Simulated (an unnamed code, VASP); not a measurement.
**ZrSi2 in VASP and in the unnamed code**

```
Zr Si
1.0
     1.85300   -7.36750    0.00000
     1.85300    7.36750    0.00000
     0.00000    0.00000    3.67200
Zr Si
2 4
Direct
  0.10540 0.89460 0.25000
  0.89460 0.10540 0.75000
  0.75040 0.24960 0.25000
  0.24960 0.75040 0.75000
  0.44780 0.55220 0.25000
  0.55220 0.44780 0.75000
```

Alike in both runs: task single point; functional PBE; k mesh 7 × 7 × 7; occupations fermi-dirac, width 0.05 eV; no spin polarisation.

|  | VASP | unnamed code |
| --- | --- | --- |
| version | VASP 6.6.1 | unnamed code |
| potentials or method | VASP PAW PBE potentials, release 64 (Zr_sv, Si) | unnamed-code PAW |
| plane-wave cutoff (eV) | 520 | 420 |
| valence electrons in the cell | 40 | 40 |

The unnamed code gave:

```
gap on the k mesh at the Fermi level (eV)                     : none
pressure (GPa)                                                : 0.9
traceless stress, the component that is largest in VASP (GPa) : -0.74
rms of the force components (eV/Å)                            : 0.067
```

Task: Estimate VASP's values.

Result: gap on the k mesh at the Fermi level (eV): none; pressure (GPa): 0.9; traceless stress, the component that is largest in VASP (GPa): -0.72; rms of the force components (eV/Å): 0.063.

Atom by atom the forces differ by 0.004 eV/Å (rms over components). A gap of «none» marks a metal or a gap that the smearing closes.

Time and hardware:

|  | VASP | unnamed code |
| --- | --- | --- |
| wall time | not given | 5.4 s |
| run on | 1 core | 2 threads |
| processor | Intel Xeon Platinum 8259CL (Skylake/Cascade Lake) | Arm Neoverse V2 |
| launch command | `mpirun -np 1 vasp_std > vasp.out` | `dft run input.yaml --threads 2 --pin off --max-ram 5120MiB --backend cpu --events-out ev --progress --plain --runs-dir out` |

Each run was timed once on a shared host, so it is rough. A time includes anything else that the run computed. The unnamed code was a development build. These times show the scale of the cost.
